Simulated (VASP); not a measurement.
Input of a VASP 6.6.1 run:

INCAR

```
SYSTEM = H
  PREC = Accurate
  ENCUT = 500
  EDIFF = 1E-6
  ISMEAR = 0
  SIGMA = 0.01
  LREAL = .FALSE.
  LASPH = .TRUE.
  NELM = 120
  ALGO = Normal
  ISIF = 2
  LWAVE = .FALSE.
  LCHARG = .FALSE.
  GGA = PS
  NBANDS = 8
  GGA_COMPAT = .FALSE.
```

The input KPOINTS:

```
Automatic mesh
0
G
  10 10 10
  0 0 0
```

File POSCAR:

```
H
1.0
   -1.0638358216      1.0638358216      1.5170480556
    1.0638358216     -1.0638358216      1.5170480556
    1.0638358216      1.0638358216     -1.5170480556
H
2
Direct
    0.8758813142      0.8758813142      0.0000000000
    0.1241186858      0.1241186858      0.0000000000
```

Potentials or basis: VASP PAW PBE potentials, release 64 (H).

Launch:

```sh
$ cat potpaw_PBE.64/H/POTCAR > POTCAR
$ mpirun -np 1 vasp_std > vasp.out
```

Q: Estimate the largest force.

A: 0.008 eV/Å.

Q: Estimate the pressure.

A: 30.1 GPa.

Q: Estimate the band gap on the k mesh.

A: 4.24 eV (least direct gap 4.76 eV).

Forces in eV/Å, atoms in the order of the input:
```
H    0.000  0.000 -0.008
H    0.000  0.000  0.008
```

Caveat: the cell stands under pressure; this functional lacks dispersion, which holds the molecules together, so the pressure and a relaxed volume are unreliable; the PAW data sets were made with another functional, which shifts forces and pressure a little. A k mesh can miss the band edges.

Timing: the PBEsol single point behind this (2 atoms in its input) needed 4.6 s (wall time) on one MPI rank of Intel Xeon 8481C. The host was shared, so the time is rough.
